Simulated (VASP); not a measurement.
**TiS2: single point with PBE+D3(BJ)**

System: TiS2, a slab with vacuum.

```xyz
3
Lattice="3.3554 0.0000 0.0000 -1.6777 2.9059 0.0000 0.0000 0.0000 32.0000" Properties=species:S:1:pos:R:3 pbc="T T T"
Ti    0.0000    0.0000   16.0000
S     0.0000    1.9373   17.4428
S     1.6777    0.9686   14.5572
```

```json
{"Program": "VASP 6.6.1", "Task": "single point", "Functional": "PBE", "Dispersion": "D3(BJ)", "Potentials or basis": "VASP PAW PBE potentials, release 64 (Ti_sv, S)", "Cutoff": "400 eV", "k mesh": "6 × 6 × 1", "Occupations": "gaussian, width 0.1 eV", "Spin": "no spin polarisation"}
```

```yaml
Largest_force: 0.019 eV/Å
Band_gap_on_the_k_mesh: zero (bands 12 and 13 overlap by 0.12 eV)
Dispersion_energy_per_atom: -0.279 eV
```

Forces in eV/Å, atoms in the order of the input:
```
Ti   0.000  0.000  0.000
S    0.000  0.000  0.019
S    0.000  0.000 -0.019
```

Levels at points of the mesh, in eV from the Fermi level:
```csv
k point,band 9,band 10,band 11,band 12,band 13,band 14,band 15,band 16
"(0.00, 0.00, 0.00)",-2.68,-1.59,0.10,0.10,0.51,0.51,1.02,3.67
"(0.50, 0.00, 0.00)",-2.98,-2.72,-2.03,-1.33,-0.02,1.62,2.05,3.67
```

Wall time 61 s on 1 thread of Intel Xeon 8481C (shared host), peak memory 0.34 GiB.

Caveat: the k points lie up to 0.36 Å⁻¹ apart.
